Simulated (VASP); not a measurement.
# Pb (P6_3/mmc) in VASP: single point with PBEsol

Aim: the single point of Pb with PBEsol.

Everything below comes from runs of VASP 6.6.1. Logs are shortened: lines on timing, memory, paths and dates and some standing lists are left out, and cuts for length are marked.

### Step 1. The cell of the first run

The structure is hexagonal, space group P6_3/mmc (No. 194). Conventional cell: a = 3.456 Å, b = 3.456 Å, c = 5.780 Å, α = 90.00°, β = 90.00°, γ = 120.00°. Within 4.5 Å of Pb (site symmetry -6m2) lie 12 Pb at 3.46 to 3.51 Å.

This isn't the form of Pb at room conditions, which is fcc.

### Step 2. Single point, PBEsol

The input, INCAR:

```
SYSTEM = Pb
PREC = Accurate ; ENCUT = 520
EDIFF = 1E-6 ; ISMEAR = 0
SIGMA = 0.1 ; LREAL = .FALSE.
LASPH = .TRUE. ; NELM = 60
ALGO = Normal ; ISIF = 2
LWAVE = .FALSE. ; LCHARG = .TRUE.
GGA = PS ; LELF = .TRUE.
LVHAR = .TRUE. ; NBANDS = 21
```

The input, KPOINTS:

```
Automatic mesh
0
G
  12 12 8
  0 0 0
```

The input, POSCAR:

```
Pb
1.0
    3.4559141579      0.0000000000      0.0000000000
   -1.7279570789      2.9929094540      0.0000000000
    0.0000000000      0.0000000000      5.7804958960
Pb
2
Direct
    0.3333333333      0.6666666667      0.2500000000
    0.6666666667      0.3333333333      0.7500000000
```

Potentials or basis: VASP PAW PBE potentials, release 64 (Pb_d).

Launch:

```console
cat potpaw_PBE.64/Pb_d/POTCAR > POTCAR
mpirun -np 1 vasp_std > vasp.out
```

OUTCAR:

```text
SYSTEM = Pb
   PREC = Accurate
   ENCUT = 520
   EDIFF = 1E-6
   ISMEAR = 0
   LREAL = .FALSE.
   LASPH = .TRUE.
   NELM = 60
   ISIF = 2
   GGA = PS

 ion  position               nearest neighbor table
   1  0.333  0.667  0.250-   2 3.51   2 3.51   2 3.51   2 3.51   2 3.51   2 3.51
   2  0.667  0.333  0.750-   1 3.51   1 3.51   1 3.51   1 3.51   1 3.51   1 3.51

  LATTYP: Found a hexagonal cell.
 ALAT       =     3.4559141579
 C/A-ratio  =     1.6726387381

  Lattice vectors:

 A1 = (   3.4559141579,   0.0000000000,   0.0000000000)
 A2 = (  -1.7279570789,   2.9929094540,   0.0000000000)
 A3 = (   0.0000000000,   0.0000000000,   5.7804958960)

Analysis of symmetry for initial positions (statically):
=====================================================================
 Subroutine PRICEL returns:
 Original cell was already a primitive cell.

 Routine SETGRP: Setting up the symmetry group for a
 hexagonal supercell.

 Subroutine GETGRP returns: Found 24 space group operations
 (whereof 12 operations were pure point group operations)
 out of a pool of 24 trial point group operations.

The static configuration has the point symmetry D_3d.
 The point group associated with its full space group is D_6h.

Analysis of symmetry for dynamics (positions and initial velocities):
=====================================================================
 Subroutine PRICEL returns:
 Original cell was already a primitive cell.

 Routine SETGRP: Setting up the symmetry group for a
 hexagonal supercell.

 Subroutine GETGRP returns: Found 24 space group operations
 (whereof 12 operations were pure point group operations)
 out of a pool of 24 trial point group operations.

The dynamic configuration has the point symmetry D_3d.
 The point group associated with its full space group is D_6h.

 Subroutine INISYM returns: Found 24 space group operations
 (whereof 12 operations are pure point group operations),
 and found     1 'primitive' translations

----------------------------------------------------------------------------------------

                                     Primitive cell

  volume of cell :      59.7890

  direct lattice vectors                    reciprocal lattice vectors
     3.455914158  0.000000000  0.000000000     0.289359039  0.167061519  0.000000000
    -1.727957079  2.992909454  0.000000000     0.000000000  0.334123038  0.000000000
     0.000000000  0.000000000  5.780495896     0.000000000  0.000000000  0.172995538

  length of vectors
     3.455914158  3.455914158  5.780495896     0.334123038  0.334123038  0.172995538

  position of ions in fractional coordinates (direct lattice)
     0.333333333  0.666666667  0.250000000
     0.666666667  0.333333333  0.750000000

  ion indices of the primitive-cell ions
   primitive index   ion index
                 1           1
                 2           2

----------------------------------------------------------------------------------------

 KPOINTS: Automatic mesh

Automatic generation of k-mesh.
 Grid dimensions read from file:
 generate k-points for:   12   12    8

 Generating k-lattice:

  Cartesian coordinates                     Fractional coordinates (reciprocal lattice)
     0.024113253  0.013921793  0.000000000     0.083333333  0.000000000  0.000000000
     0.000000000  0.027843587  0.000000000     0.000000000  0.083333333  0.000000000
     0.000000000  0.000000000  0.021624442     0.000000000  0.000000000  0.125000000

  Length of vectors
     0.027843587  0.027843587  0.021624442

  Shift w.r.t. Gamma in fractional coordinates (k-lattice)
     0.000000000  0.000000000  0.000000000

 Subroutine IBZKPT returns following result:
 ===========================================

 Found     95 irreducible k-points:

 Following reciprocal coordinates:
            Coordinates               Weight
  0.000000  0.000000  0.000000      1.000000
  0.083333 -0.000000  0.000000      6.000000
  0.166667  0.000000  0.000000      6.000000
  0.250000  0.000000  0.000000      6.000000
  0.333333  0.000000  0.000000      6.000000
  0.416667 -0.000000  0.000000      6.000000
[... 16 lines left out ...]
  0.250000  0.000000  0.125000     12.000000
  0.333333  0.000000  0.125000     12.000000
 [... further k-points ...]
   k-points           NKPTS =     95   k-points in BZ     NKDIM =     95   number of bands    NBANDS=     21
   number of dos      NEDOS =    301   number of ions     NIONS =      2
   total plane-waves  NPLWV =  37632
   dimension x,y,z NGX =    28 NGY =   28 NGZ =   48
   dimension x,y,z NGXF=    56 NGYF=   56 NGZF=   96
   ions per type =               2
   NGX,Y,Z   is equivalent  to a cutoff of  13.47, 13.47, 13.80 a.u.
   NGXF,Y,Z  is equivalent  to a cutoff of  26.94, 26.94, 27.61 a.u.
 SYSTEM =  Pb
   PREC   = accura    normal or accurate (medium, high low for compatibility)
   ISTART =      0    job   : 0-new  1-cont  2-samecut
   ICHARG =      2    charge: 1-file 2-atom 10-const
   ISPIN  =      1    spin polarized calculation?
   LNONCOLLINEAR =      F non collinear calculations
   LSORBIT =      F    spin-orbit coupling
   LASPH  =      T    aspherical Exc in radial PAW
   ENCUT  =  520.0 eV  38.22 Ry    6.18 a.u.   6.43  6.43 10.75*2*pi/ulx,y,z
   NELM   =     60;   NELMIN=  2; NELMDL= -5     # of ELM steps
   EDIFF  = 0.1E-05   stopping-criterion for ELM
   LREAL  =      F    real-space projection
   EDIFFG = 0.1E-04   stopping-criterion for IOM
   NSW    =      0    number of steps for IOM
   IBRION =     -1    ionic relax: 0-MD 1-quasi-New 2-CG
   NFREE  =      0    steps in history (QN), initial steepest desc. (CG)
   ISIF   =      2    stress and relaxation
   ISYM   =      2    0-nonsym 1-usesym 2-fastsym
   POTIM  = 0.5000    time-step for ionic-motion
   TEBEG  =    0.0;   TEEND  =   0.0 temperature during run
   PSTRESS=    0.0 pullay stress
   NELECT =      28.0000    total number of electrons
   NUPDOWN=      -1.0000    fix difference up-down
   EMIN   =  10.00;   EMAX   =-10.00  energy-range for DOS
   EFERMI =   0.00;   METHOD = LEGACY
   ISMEAR =     0;   SIGMA  =   0.10  broadening in eV -4-tet -1-fermi 0-gaus
   EFERMI_NEDOS =   21; number of points for ismear=-14 and -15
   IALGO  =     38    algorithm
   IMIX   =      4    mixing-type and parameters
     AMIX     =   0.40;   BMIX     =  1.00
     AMIX_MAG =   1.60;   BMIX_MAG =  1.00
  volume/ion in A,a.u.               =      29.89       201.74
  Fermi-wavevector in a.u.,A,eV,Ry     =   1.271316  2.402440 21.990352  1.616245
  Thomas-Fermi vector in A             =   2.404256
   LORBIT       =      0    0 simple, 1 ext, 2 COOP (PROOUT), +10 PAW based schemes
   GGA     = PS    functional components
   LHFCALC =     F    Hartree Fock is set to
   AEXX    =    0.0000 exact exchange contribution
   IVDW    =     0    specifies the selected vdW correction
   LEPSILON=     F    determine dielectric tensor
   LRPA    =     F    only Hartree local field effects (RPA)
 non-spin polarized calculation
 Gauss-broadening in eV      SIGMA  =   0.10
  energy-cutoff  :      520.00
  volume of cell :       59.79
 maximum number of plane-waves:      1641
 NGX is ok and might be reduce to    28
   NGX = 13   NGY = 13   NGZ = 21

 number of electron      28.0000006 magnetization

 Free energy of the ion-electron system (eV)
  ---------------------------------------------------
  ext. energy  EPLUGINS =         0.00000000
  ---------------------------------------------------
  free energy    TOTEN  =        -7.97305567 eV

  energy without entropy =       -7.96624757  energy(sigma->0) =       -7.96965162

 E-fermi :   7.2038     XC(G=0): -10.4109

 val. band max:        7.1657194052   @ k =   0.4167   0.1667   0.0000
 cond. band min:       7.2315748098   @ k =   0.5000   0.0000   0.1250
 fundamental gap:      0.0658554046
 Fermi energy:         7.2037686145

 k-point     1 :       0.0000    0.0000    0.0000
  band No.  band energies     occupation
      1      -9.7823      2.00000
      2      -9.7609      2.00000
      3      -9.7265      2.00000
      4      -9.7265      2.00000
      5      -9.7062      2.00000
      6      -9.7062      2.00000
[... 13 lines left out ...]
     20      16.5227      0.00000
     21      18.8520      0.00000

 k-point     2 :       0.0833   -0.0000    0.0000
  band No.  band energies     occupation
      1      -9.7775      2.00000
      2      -9.7587      2.00000
      3      -9.7190      2.00000
      4      -9.7082      2.00000
      5      -9.7033      2.00000
      6      -9.6885      2.00000
[... 13 lines left out ...]
     20      17.1984      0.00000
     21      18.1518      0.00000

 k-point     3 :       0.1667    0.0000    0.0000
  band No.  band energies     occupation
      1      -9.7989      2.00000
      2      -9.7311      2.00000
      3      -9.7180      2.00000
      4      -9.6668      2.00000
      5      -9.6643      2.00000
      6      -9.6577      2.00000
[... 13 lines left out ...]
     20      17.0360      0.00000
     21      18.0318      0.00000

 k-point     4 :       0.2500    0.0000    0.0000
  band No.  band energies     occupation
      1      -9.8350      2.00000
      2      -9.7374      2.00000
      3      -9.7065      2.00000
      4      -9.6817      2.00000
      5      -9.6755      2.00000
      6      -9.5987      2.00000
[... 13 lines left out ...]
     20      16.4960      0.00000
     21      17.7850      0.00000

 k-point     5 :       0.3333    0.0000    0.0000
  band No.  band energies     occupation
      1      -9.8703      2.00000
      2      -9.7559      2.00000
      3      -9.7495      2.00000
      4      -9.6953      2.00000
      5      -9.6377      2.00000
      6      -9.5935      2.00000
[... 13 lines left out ...]
     20      16.0689      0.00000
     21      17.6667      0.00000

 k-point     6 :       0.4167   -0.0000    0.0000
  band No.  band energies     occupation
      1      -9.8955      2.00000
      2      -9.7826      2.00000
      3      -9.7708      2.00000
      4      -9.7092      2.00000
      5      -9.6161      2.00000
      6      -9.6062      2.00000
[... 13 lines left out ...]
     20      15.7493      0.00000
     21      17.5082      0.00000

 k-point     7 :       0.5000    0.0000    0.0000
  band No.  band energies     occupation
      1      -9.9047      2.00000
      2      -9.7950      2.00000
      3      -9.7765      2.00000
      4      -9.7141      2.00000
      5      -9.6240      2.00000
      6      -9.5948      2.00000
[... 13 lines left out ...]
     20      15.6362      0.00000
     21      17.4548      0.00000
[... 291 lines left out ...]
      1      -9.7805      2.00000
      2      -9.7606      2.00000
      3      -9.7305      2.00000
      4      -9.7305      2.00000
      5      -9.7092      2.00000
      6      -9.7092      2.00000
[... 13 lines left out ...]
     20      16.5630      0.00000
     21      18.6463      0.00000

 k-point    21 :       0.0833   -0.0000    0.1250
  band No.  band energies     occupation
      1      -9.7763      2.00000
      2      -9.7573      2.00000
      3      -9.7258      2.00000
      4      -9.7132      2.00000
      5      -9.7067      2.00000
      6      -9.6915      2.00000
[... 13 lines left out ...]
     20      17.1323      0.00000
     21      18.3251      0.00000

 k-point    22 :       0.1667    0.0000    0.1250
  band No.  band energies     occupation
      1      -9.7969      2.00000
      2      -9.7323      2.00000
      3      -9.7265      2.00000
      4      -9.6831      2.00000
      5      -9.6729      2.00000
      6      -9.6427      2.00000
[... 13 lines left out ...]
     20      17.0293      0.00000
     21      17.2980      0.00000

 k-point    23 :       0.2500    0.0000    0.1250
  band No.  band energies     occupation
      1      -9.8321      2.00000
      2      -9.7417      2.00000
      3      -9.7264      2.00000
      4      -9.6712      2.00000
      5      -9.6616      2.00000
      6      -9.6083      2.00000
[... 13 lines left out ...]
     20      15.9911      0.00000
     21      16.9770      0.00000

 k-point    24 :       0.3333    0.0000    0.1250
  band No.  band energies     occupation
      1      -9.8663      2.00000
      2      -9.7603      2.00000
      3      -9.7594      2.00000
      4      -9.6877      2.00000
      5      -9.6293      2.00000
      6      -9.6082      2.00000
[... 13 lines left out ...]
     20      15.5645      0.00000
     21      17.2143      0.00000

 [... further k-points ...]
[... 5 lines left out ...]
  --------------------------------------------------------------------------------------
  -------------------------------------------------------------------------------------
  Total       -0.0241902     -0.0241902     -0.0209107     -0.0000000      0.0000000      0.0000000
  in kB       -0.6482302     -0.6482302     -0.5603486     -0.0000000      0.0000000      0.0000000
  external PRESSURE =      -0.6189363 kB  Pullay stress =       0.0000000 kB

 VOLUME and BASIS-vectors are now :
 -----------------------------------------------------------------------------
  energy-cutoff  :      520.00
  volume of cell :       59.79
      direct lattice vectors                 reciprocal lattice vectors
     3.455914158  0.000000000  0.000000000     0.289359039  0.167061519  0.000000000
    -1.727957079  2.992909454  0.000000000     0.000000000  0.334123038  0.000000000
     0.000000000  0.000000000  5.780495896     0.000000000  0.000000000  0.172995538

 POSITION                                       TOTAL-FORCE (eV/Angst)
 -----------------------------------------------------------------------------------
     -0.00000      1.99527      1.44512         0.000000      0.000000      0.000000
      1.72796      0.99764      4.33537        -0.000000     -0.000000      0.000000
 -----------------------------------------------------------------------------------
    total drift:                               -0.000000      0.000000      0.000000

  FREE ENERGIE OF THE ION-ELECTRON SYSTEM (eV)
  ---------------------------------------------------
  free  energy   TOTEN  =        -7.9730556705 eV

  energy  without entropy=       -7.9662475707  energy(sigma->0) =       -7.96965162
```

Wall time 2.1 min (1 thread of AMD EPYC 7R13, shared host); peak memory 0.21 GiB.

What came out:

* Free energy: -7.9731 eV
* Pressure: -0.1 GPa
* Band gap on the k mesh: zero (bands 14 and 15 overlap by 8.04 eV)

Caveat: the PAW data sets were made with another functional, which shifts forces and pressure a little; spin-orbit coupling is left out, which moves the levels of the heavy elements.

The gap in the log of VASP goes by the Fermi energy; the results here count the filled bands.